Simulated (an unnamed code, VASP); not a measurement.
One calculation of Cd, two programs

The input INCAR:

```
SYSTEM = Cd
ALGO     = Normal         ! electronic algorithm
EDIFF    = 1E-6           ! SCF threshold, eV
ENCUT    = 520            ! plane-wave cutoff, eV
ISIF     = 2              ! what is computed and relaxed
ISMEAR   = -1             ! smearing method
LASPH    = .True.         ! aspherical terms in the spheres
LCHARG   = .True.         ! write CHGCAR
LELF     = .True.         ! ELF
LREAL    = .False.        ! projectors in reciprocal space
LVHAR    = .True.       
LWAVE    = .False.        ! write WAVECAR
NBANDS   = 19             ! bands
NELM     = 100            ! most SCF steps
PREC     = Accurate       ! precision mode
SIGMA    = 0.1            ! smearing width, eV
```

Contents of KPOINTS:

```
k-points
0
Gamma
  21 21 9
  0 0 0
```

POSCAR

```
Cd
1.0
    2.7616442453      0.0000000000      0.0000000000
   -1.3808221226      2.3916540727      0.0000000000
    0.0000000000      0.0000000000      5.4031603140
Cd
2
Direct
    0.3333333333      0.6666666667      0.2500000000
    0.6666666667      0.3333333333      0.7500000000
```

Input for the unnamed code:

```yaml
crystal:
  lattice:
    - [2.7616442453, 0.0, 0.0]
    - [-1.3808221226, 2.3916540727, 0.0]
    - [0.0, 0.0, 5.403160314]
  atoms:
    - { symbol: Cd, position: [0.3333333333, 0.6666666667, 0.25] }
    - { symbol: Cd, position: [0.6666666667, 0.3333333333, 0.75] }
hamiltonian:
  xc: lda
  pseudopotentials:
    kind: paw
    paw:
      Cd: "pseudopotentials/Cd.paw"
basis:
  ecutwfc: 420
  fft_grid_basis: typed
kpoints:
  mp_grid: { grid: [21, 21, 9], shift: [0, 0, 0] }
magnetization:
  spin_polarized: false
scf:
  occupations: { method: fermi_dirac, width: 0.1 }
output:
  stress: true
```

Alike in both runs: task single point; functional LDA; k mesh 21 × 21 × 9; occupations fermi-dirac, width 0.1 eV; no spin polarisation.

|  | VASP | unnamed code |
| --- | --- | --- |
| version | VASP 6.6.1 | unnamed code |
| potentials or method | VASP PAW LDA potentials, release 64 (Cd) | plane waves (420 eV) with PAW, scalar-relativistic |
| plane-wave cutoff (eV) | 520 | 420 |
| valence electrons in the cell | 24 | 40 |

The unnamed code gave:

| Quantity | Value |
| --- | --- |
| pressure (GPa) | 13.5 |
| traceless stress, the component that is largest in VASP (GPa) | -6.23 |

**Question.** Estimate VASP's values.

**Answer.** Pressure (GPa): 14.8; traceless stress, the component that is largest in VASP (GPa): -6.91.

The unnamed code warns that its potentials were made for another functional, while VASP's fit it. LDA's correlation is that of Perdew and Zunger in VASP and of Perdew and Wang (1992) in the unnamed code. VASP's potentials hold 24 valence electrons a cell and the unnamed code's 40, so a difference there can come from the potentials and not from the codes.
